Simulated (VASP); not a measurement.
Here is a VASP 6.6.1 calculation.

File INCAR:

```
SYSTEM = NaCl
PREC = Accurate ; ENCUT = 500
EDIFF = 1E-6 ; ISMEAR = 0
SIGMA = 0.02 ; LREAL = .FALSE.
LASPH = .TRUE. ; NELM = 120
ALGO = Normal ; ISIF = 2
LWAVE = .FALSE. ; LCHARG = .TRUE.
GGA = PS ; LELF = .TRUE.
LVHAR = .TRUE. ; NBANDS = 14
GGA_COMPAT = .FALSE.
```

File KPOINTS:

```
Automatic mesh
0
G
  8 8 8
  0 0 0
```

File POSCAR:

```
NaCl
1.0
    0.0000000000      2.8006477199      2.8006477199
    2.8006477199      0.0000000000      2.8006477199
    2.8006477199      2.8006477199      0.0000000000
Na Cl
1 1
Direct
    0.0000000000      0.0000000000      0.0000000000
    0.5000000000      0.5000000000      0.5000000000
```

Potentials or basis: VASP PAW PBE potentials, release 64 (Na_pv, Cl).

Run with:

```bash
$ cat potpaw_PBE.64/Na_pv/POTCAR potpaw_PBE.64/Cl/POTCAR > POTCAR
$ mpirun -np 1 vasp_std > vasp.out
```

(1) Predict the band gap on the k mesh.

(2) Estimate the pressure.

Results:

(1) 5.01 eV.

(2) 0.0 GPa.

Caveat: the PAW data sets were made with another functional, which shifts forces and pressure a little.

The PBEsol single point behind this (2 atoms in its input) needed 17 s on one MPI rank of Intel Xeon 8481C. The host was shared with other jobs.
